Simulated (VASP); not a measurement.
A run of VASP 6.6.1 is set up as follows.

POSCAR

```
SiO2
1.0
    0.0000000000      2.2641691167      2.2641691167
    2.2641691167      0.0000000000      2.2641691167
    2.2641691167      2.2641691167      0.0000000000
Si O
1 2
Direct
    0.0000000000      0.0000000000      0.0000000000
    0.2500000000      0.2500000000      0.2500000000
    0.7500000000      0.7500000000      0.7500000000
```

The input INCAR.step1:

```
SYSTEM = SiO2
PREC = Accurate
ENCUT = 520
EDIFF = 1E-5
ISMEAR = 0
SIGMA = 0.01
LREAL = .False.
LASPH = .True.
NELM = 120
ALGO = Normal
ISIF = 2
LWAVE = .True.
GGA = PE
NBANDS = 15
GGA_COMPAT = .False.
```

File INCAR.step2:

```
SYSTEM = SiO2
PREC = Accurate
ENCUT = 520
EDIFF = 1E-6
ISMEAR = 0
SIGMA = 0.01
LREAL = .False.
LASPH = .True.
NELM = 120
ALGO = Normal
ISIF = 2
LWAVE = .False.
LCHARG = .True.
GGA = PE
LHFCALC = .True.
AEXX = 0.35
HFSCREEN = 0.1
PRECFOCK = Normal
LELF = .True.
LVHAR = .True.
ISTART = 1
NBANDS = 15
GGA_COMPAT = .False.
```

KPOINTS

```
Automatic mesh
0
Gamma
  4 4 4
  0 0 0
```

Potentials or basis: VASP PAW PBE potentials, release 64 (Si, O).

Run with:

```sh
$ cat potpaw_PBE.64/Si/POTCAR potpaw_PBE.64/O/POTCAR > POTCAR
$ cp INCAR.step1 INCAR
$ mpirun -np 1 vasp_std > vasp.out
$ cp INCAR.step2 INCAR
$ mpirun -np 1 vasp_std > vasp.out
```

Problem. Predict the pressure.

Solution. -9.9 GPa.

Problem. Predict the band gap on the k mesh.

Solution. 4.74 eV.

Caveat: the k points lie up to 0.60 Å⁻¹ apart; the structure was generated, so it needn't be the stable form of SiO2; the PAW data sets were made with another functional, which shifts forces and pressure a little. A k mesh can miss the band edges.

Timing: the VASP run behind this (3 atoms in its input) needed 3.1 min of wall time on one MPI rank of Intel Xeon 8259CL. The host was shared with other jobs, which can slow a run.
